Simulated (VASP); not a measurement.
A run of VASP 6.6.1 is set up as follows.

The input INCAR:

```
PREC = Accurate ; ENCUT = 520
EDIFF = 1E-7 ; ISMEAR = -1
SIGMA = 0.06122561905347299 ; LREAL = False
LASPH = True ; NELM = 100
ALGO = Normal ; ISIF = 2
LWAVE = False ; LCHARG = True
GGA = PE ; LELF = True
LVHAR = True ; NBANDS = 18
```

KPOINTS

```
Automatic mesh
0
Gamma
  38 38 38
```

The input POSCAR:

```
Fe2O
1.0
    0.0000000000      2.4494910484      2.4494910484
    2.4494910484      0.0000000000      2.4494910484
    2.4494910484      2.4494910484      0.0000000000
Fe O
2 1
Direct
    0.2500000000      0.2500000000      0.2500000000
    0.7500000000      0.7500000000      0.7500000000
    0.0000000000      0.0000000000      0.0000000000
```

Potentials or basis: VASP PAW PBE potentials, release 64 (Fe, O).

The run is started by

```console
$ cat potpaw_PBE.64/Fe/POTCAR potpaw_PBE.64/O/POTCAR > POTCAR
$ mpirun -np 1 vasp_std > vasp.out
```

**Question.** Estimate the band gap on the k mesh.

**Answer.** Zero (bands 11 and 12 overlap by 1.07 eV).

**Question.** Predict the pressure.

**Answer.** 0.5 GPa.

Caveat: the run has no spin polarisation. With open d or f shells a metallic result of PBE can be an artefact of self-interaction; +U or a hybrid may open a gap.

The PBE single point behind this (3 atoms in its input) needed 21 min of wall time on one MPI rank of Intel Xeon 8259CL. The host was shared with other jobs, which can slow a run.
